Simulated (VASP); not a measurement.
# La8Ga8HO24 (a cell with a defect) in VASP: a series of runs, part 2 of 2

VASP 6.6.1. Earlier steps stand in the parts before.

## Step 3: Single point, PBEsol, collinear spin

Contents of INCAR:

```
ALGO = Normal
EDIFF = 1E-6
ENCUT = 520
GGA = PS
GGA_COMPAT = False
ISIF = 2
ISMEAR = -1
ISPIN = 2
ISYM = -1
LASPH = True
LCHARG = False
LMAXMIX = 6
LORBIT = 11
LREAL = Auto
LWAVE = False
MAGMOM = 0 0.111 0 0.111 0 0 0 0 0.111 0.111 0 0 0 0 0 0 0 0 0 0 0.111 0 0 0.111 0.111 0 0 0 0 0 0 0 0 0 0 0 0 0 0 0.111 0.111
NBANDS = 198
NELM = 200
PREC = Accurate
SIGMA = 0.05
```

Contents of KPOINTS:

```
explicit points
1
Reciprocal
  0.25000000   0.25000000   0.25000000 1
```

Contents of POSCAR:

```
La8Ga8HO24
1.0
    7.7293080000      0.0000000000      0.0000000000
    0.0000000000      7.7293080000      0.0000000000
    0.0000000000      0.0000000000      7.7293080000
La Ga O H
8 8 24 1
Direct
    0.9823690000      0.9983910000      0.0092220000
    0.9846150000      0.0049810000      0.5022830000
    0.9928050000      0.4981890000      0.9890890000
    0.9950420000      0.5064360000      0.4976440000
    0.4773240000      0.0011950000      0.0047530000
    0.4968150000      0.9859000000      0.5124180000
    0.5021980000      0.5007100000      0.9940660000
    0.5002990000      0.5059510000      0.4862280000
    0.2367370000      0.2507420000      0.2437120000
    0.2374290000      0.2495820000      0.7556390000
    0.2400900000      0.7516630000      0.2500420000
    0.2404850000      0.7499330000      0.7509700000
    0.7379430000      0.2492620000      0.2496610000
    0.7382900000      0.2494250000      0.7490680000
    0.7424120000      0.7503880000      0.2477850000
    0.7426810000      0.7494550000      0.7520570000
    0.2197450000      0.2060120000      0.9995600000
    0.2244790000      0.7935470000      0.0008850000
    0.2572200000      0.7102590000      0.5002790000
    0.7551070000      0.2877410000      0.0000890000
    0.7297770000      0.2092940000      0.4989200000
    0.7589360000      0.7111100000      0.9999670000
    0.7324290000      0.7799740000      0.5003060000
    0.9875990000      0.2081180000      0.2590660000
    0.9888290000      0.2890710000      0.7384520000
    0.9915960000      0.7920740000      0.2668430000
    0.9913800000      0.7128870000      0.7364260000
    0.4873770000      0.2937170000      0.2285140000
    0.4876450000      0.2124210000      0.7714560000
    0.4905020000      0.7132230000      0.2331810000
    0.4918830000      0.7838320000      0.7697980000
    0.2817020000      0.0038250000      0.2884680000
    0.2104200000      0.0003870000      0.7084640000
    0.1990570000      0.5002970000      0.2148910000
    0.2714130000      0.4998410000      0.7920680000
    0.7041710000      0.9984140000      0.2119990000
    0.7757280000      0.9996400000      0.7804640000
    0.7724190000      0.5007530000      0.2862260000
    0.7036750000      0.4991680000      0.7167580000
    0.2302810000      0.2939180000      0.4997960000
    0.3907430000      0.2464090000      0.4982580000
```

Potentials or basis: VASP PAW PBE potentials, release 64 (La, Ga_d, O, H).

On the command line:

```console
cat potpaw_PBE.64/La/POTCAR potpaw_PBE.64/Ga_d/POTCAR potpaw_PBE.64/O/POTCAR potpaw_PBE.64/H/POTCAR > POTCAR
mpirun -np 1 vasp_std > vasp.out
```

OUTCAR:

```text
EDIFF = 1E-6
   ENCUT = 520
   GGA = PS
   ISIF = 2
   ISMEAR = -1
   ISPIN = 2
   ISYM = -1
   LASPH = True
   LORBIT = 11
   LREAL = Auto
   NELM = 200
   PREC = Accurate

 ion  position               nearest neighbor table
   1  0.982  0.998  0.009-  37 2.38  17 2.44  18 2.45  24 2.52  26 2.55  36 2.66  22 2.81  15 3.24
                            13 3.28
   2  0.985  0.005  0.502-  33 2.36  24 2.45  26 2.45  21 2.52  23 2.61  37 2.69  14 3.29
   3  0.993  0.498  0.989-  34 2.36  22 2.45  20 2.46  25 2.52  27 2.56  35 2.64  10 3.24  12 3.29
                            16 3.30
   4  0.995  0.506  0.498-  38 2.37  27 2.44  40 2.45  25 2.51  19 2.57  34 2.70  39 2.82  11 3.29

   5  0.477  0.001  0.005-  36 2.38  29 2.43  31 2.48  18 2.53  17 2.54  32 2.66   9 3.25  11 3.27
                            10 3.29
   6  0.497  0.986  0.512-  41 2.18  32 2.40  23 2.42  21 2.50  31 2.53  29 2.66  33 2.68  36 2.82
                            19 2.82  16 3.22  12 3.26
   7  0.502  0.501  0.994-  35 2.37  28 2.42  30 2.47  20 2.56  22 2.57  39 2.65  31 2.79  29 2.82
                            16 3.26  14 3.27
   8  0.500  0.506  0.486-  41 2.18  39 2.38  19 2.46  30 2.53  28 2.58  38 2.61  40 2.66  23 2.78
                            15 3.24  13 3.26
   9  0.237  0.251  0.244-  17 1.92  24 1.96  34 1.96  28 1.97  32 1.97  40 2.01   5 3.25
  10  0.237  0.250  0.756-  17 1.92  25 1.95  29 1.96  33 1.97  35 1.97  40 2.01   3 3.24   5 3.29

  11  0.240  0.752  0.250-  26 1.95  18 1.96  30 1.96  19 1.96  34 1.99  32 2.00   5 3.27   4 3.29

  12  0.240  0.750  0.751-  27 1.95  18 1.96  19 1.97  31 1.97  35 1.97  33 1.98   6 3.26   3 3.29
[... 18 lines left out ...]
  26  0.992  0.792  0.267-  11 1.95  15 1.96   2 2.45   1 2.55
  27  0.991  0.713  0.736-  16 1.95  12 1.95   4 2.44   3 2.56
  28  0.487  0.294  0.229-   9 1.97  13 1.97   7 2.42   8 2.58
  29  0.488  0.212  0.771-  10 1.96  14 1.97   5 2.43   6 2.66   7 2.82
  30  0.491  0.713  0.233-  11 1.96  15 1.97   7 2.47   8 2.53
  31  0.492  0.784  0.770-  16 1.96  12 1.97   5 2.48   6 2.53   7 2.79
  32  0.282  0.004  0.288-   9 1.97  11 2.00   6 2.40   5 2.66
  33  0.210  0.000  0.708-  10 1.97  12 1.98   2 2.36   6 2.68
[... 392 lines left out ...]
      6     -22.8950      1.00000
[... 172 lines left out ...]
    179      11.8990      0.00000
    180      11.9107      0.00000
 [bands above 180 left out]

------------------------ aborting loop because EDIFF is reached ----------------------------------------

  FORCE on cell =-STRESS in cart. coord.  units (eV):
  Direction    XX          YY          ZZ          XY          YZ          ZX
  --------------------------------------------------------------------------------------
  -------------------------------------------------------------------------------------
  Total       13.9642076     10.1074509     13.9204034     -3.3941618     -2.8577430      1.1531279
  in kB       48.4512559     35.0695652     48.2992695    -11.7766367     -9.9154381      4.0009785
  external PRESSURE =      43.9400302 kB  Pullay stress =       0.0000000 kB

 VOLUME and BASIS-vectors are now :
 -----------------------------------------------------------------------------
  energy-cutoff  :      520.00
  volume of cell :      461.77
      direct lattice vectors                 reciprocal lattice vectors
     7.729308000  0.000000000  0.000000000     0.129377688  0.000000000  0.000000000
     0.000000000  7.729308000  0.000000000     0.000000000  0.129377688  0.000000000
     0.000000000  0.000000000  7.729308000     0.000000000  0.000000000  0.129377688

 POSITION                                       TOTAL-FORCE (eV/Angst)
 -----------------------------------------------------------------------------------
      7.59303      7.71687      0.07128         0.008586      0.003367     -0.004499
      7.61039      0.03850      3.88230         0.012093     -0.005473      0.003566
      7.67370      3.85066      7.64497         0.000316      0.001556      0.004319
      7.69099      3.91440      3.84644         0.007059      0.001601      0.006480
      3.68938      0.00924      0.03674        -0.003260      0.001448      0.001254
      3.84004      7.62032      3.96064         0.001302     -0.022282     -0.000118
[... 33 lines left out ...]
      1.77991      2.27178      3.86308        -0.069293      0.036724     -0.002342
      3.02017      1.90457      3.85119         0.066221     -0.011855     -0.015353
 -----------------------------------------------------------------------------------
    total drift:                               -0.019848      0.015588     -0.008322

  FREE ENERGIE OF THE ION-ELECTRON SYSTEM (eV)
  ---------------------------------------------------
  free  energy   TOTEN  =      -305.4676806469 eV

  energy  without entropy=     -305.4675924497  energy(sigma->0) =     -305.46763655

 total charge

# of ion       s       p       d       f       tot
--------------------------------------------------
    1        2.028   5.688   0.619   0.226   8.561
    2        2.027   5.686   0.614   0.225   8.553
    3        2.029   5.687   0.625   0.226   8.566
    4        2.028   5.685   0.623   0.226   8.562
    5        2.028   5.687   0.619   0.225   8.559
    6        2.032   5.676   0.669   0.240   8.617
[... 33 lines left out ...]
   40        1.573   3.462   0.000   0.000   5.035
   41        0.495   0.044   0.000   0.000   0.539
--------------------------------------------------
tot         59.369 135.453  87.514   1.838 284.174

 magnetization (x)

# of ion       s       p       d       f       tot
--------------------------------------------------
    1        0.000   0.000   0.002   0.001   0.003
    2        0.000   0.000   0.004   0.004   0.008
    3        0.000   0.000   0.002   0.001   0.003
    4        0.003   0.001   0.032   0.010   0.045
    5        0.001  -0.000   0.006   0.003   0.009
    6        0.008   0.007   0.082   0.039   0.136
[... 33 lines left out ...]
   40        0.018   0.152   0.000   0.000   0.170
   41        0.136   0.012   0.000   0.000   0.148
--------------------------------------------------
tot          0.178   0.221   0.187   0.099   0.684
```

Wall time 13 min (1 thread of Intel Xeon Platinum 8488C (Sapphire Rapids), shared host); peak memory 0.76 GiB.

What came out:

```
Free energy                                           : -305.4677 eV
Pressure                                              : 4.4 GPa
Largest force                                         : 0.078 eV/Å
Band gap on the k mesh                                : 0.94 eV
Net moment                                            : 1.00 μB per cell
Site moments                                          : La +0.00, +0.01, +0.04, +0.14, +0.10 (each value once); Ga -0.00, +0.00 (each value once); O +0.00, +0.01, +0.02, -0.00, +0.17 (each value once); H +0.15 μB
Valence electrons inside the program's atomic spheres : La 8.56, 8.55, 8.57, 8.62, 8.59 (each value once); Ga 11.77, 11.75, 11.76, 11.78, 11.79 (each value once); O 5.06, 5.04, 5.03, 5.05 (each value once); H 0.54
```

Forces in eV/Å, atoms in the order of the input:
```
La   0.009  0.003 -0.004
La   0.012 -0.005  0.004
La   0.000  0.002  0.004
La   0.007  0.002  0.006
La  -0.003  0.001  0.001
La   0.001 -0.022  0.000
La  -0.001 -0.002  0.007
La  -0.006  0.016 -0.008
Ga   0.006  0.001 -0.009
Ga   0.009  0.002  0.008
Ga   0.001  0.000 -0.006
Ga   0.004  0.002  0.007
Ga  -0.013 -0.006 -0.009
Ga  -0.004 -0.005  0.011
Ga  -0.003  0.010 -0.010
Ga   0.003  0.005  0.006
O   -0.016 -0.015  0.004
O   -0.010  0.018  0.009
O    0.014 -0.022 -0.007
O    0.010  0.015 -0.006
O    0.005 -0.009  0.009
O    0.011 -0.014 -0.004
O   -0.013  0.010  0.001
O   -0.013 -0.015  0.018
O   -0.016  0.016 -0.022
O   -0.003  0.013  0.012
O   -0.004 -0.016 -0.013
O    0.003  0.022  0.004
O    0.004 -0.008  0.003
O    0.004 -0.019  0.006
O    0.007  0.013 -0.004
O    0.009 -0.008  0.018
O   -0.004 -0.012 -0.019
O   -0.016  0.007 -0.001
O   -0.003  0.002  0.004
O   -0.001  0.002  0.002
O    0.013  0.002  0.002
O    0.009 -0.007  0.017
O   -0.009 -0.003 -0.022
O   -0.069  0.037 -0.002
H    0.066 -0.012 -0.015
```

Levels at points of the mesh, in eV from the valence-band top:
Spin up:
| k point | band 165 | band 166 | band 167 | band 168 | band 169 | band 170 | band 171 | band 172 | band 173 | band 174 |
| --- | --- | --- | --- | --- | --- | --- | --- | --- | --- | --- |
| (0.25, 0.25, 0.25) | -2.89 | -2.87 | -2.84 | -2.80 | 0.00 | 1.81 | 2.08 | 2.16 | 2.25 | 2.26 |
Spin down:
| k point | band 166 | band 167 | band 168 | band 169 | band 170 | band 171 |
| --- | --- | --- | --- | --- | --- | --- |
| (0.25, 0.25, 0.25) | -2.86 | -2.83 | -2.79 | 0.94 | 1.83 | 2.14 |

Caveat: the PAW data sets were made with another functional, which shifts forces and pressure a little; spin-orbit coupling is left out, which moves the levels of the heavy elements.
